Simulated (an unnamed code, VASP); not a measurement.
CeO2: VASP beside the unnamed code

```
CELL_PARAMETERS angstrom
1.93162 1.11522 3.15555
-1.93162 1.11522 3.15555
0.00000 -2.23045 3.15555
ATOMIC_POSITIONS crystal
Ce 0.00000 0.00000 0.00000
O 0.24999 0.24999 0.24999
O 0.75001 0.75001 0.75001
```

Alike in both runs: task single point; functional LDA; k mesh 10 × 10 × 10; occupations gaussian, width 0.05 eV; no spin polarisation.

|  | VASP | unnamed code |
| --- | --- | --- |
| version | VASP 6.6.1 | unnamed code |
| potentials or method | VASP PAW LDA potentials, release 64 (Ce, O) | scalar-relativistic, plane waves, PAW |
| plane-wave cutoff (eV) | 520 | 420 |
| valence electrons in the cell | 24 | 24 |

|  | VASP | unnamed code | unnamed code less VASP |
| --- | --- | --- | --- |
| pressure (GPa) | -10.1 | -10.6 | -0.52 |

LDA's correlation is that of Perdew and Zunger in VASP and of Perdew and Wang (1992) in the unnamed code.

Neither program's run includes spin-orbit coupling.

Run times:

- unnamed code: 2.8 s of wall time on 2 threads of an Arm Neoverse V2, started by `dft run input.yaml --threads 2 --pin off --max-ram 2662MiB --backend cpu --events-out ev --progress --plain --runs-dir out`.

Each time is that of a single run on a host shared with other jobs, which can slow it. A run may also have computed things that aren't shown. The unnamed code was a development build.
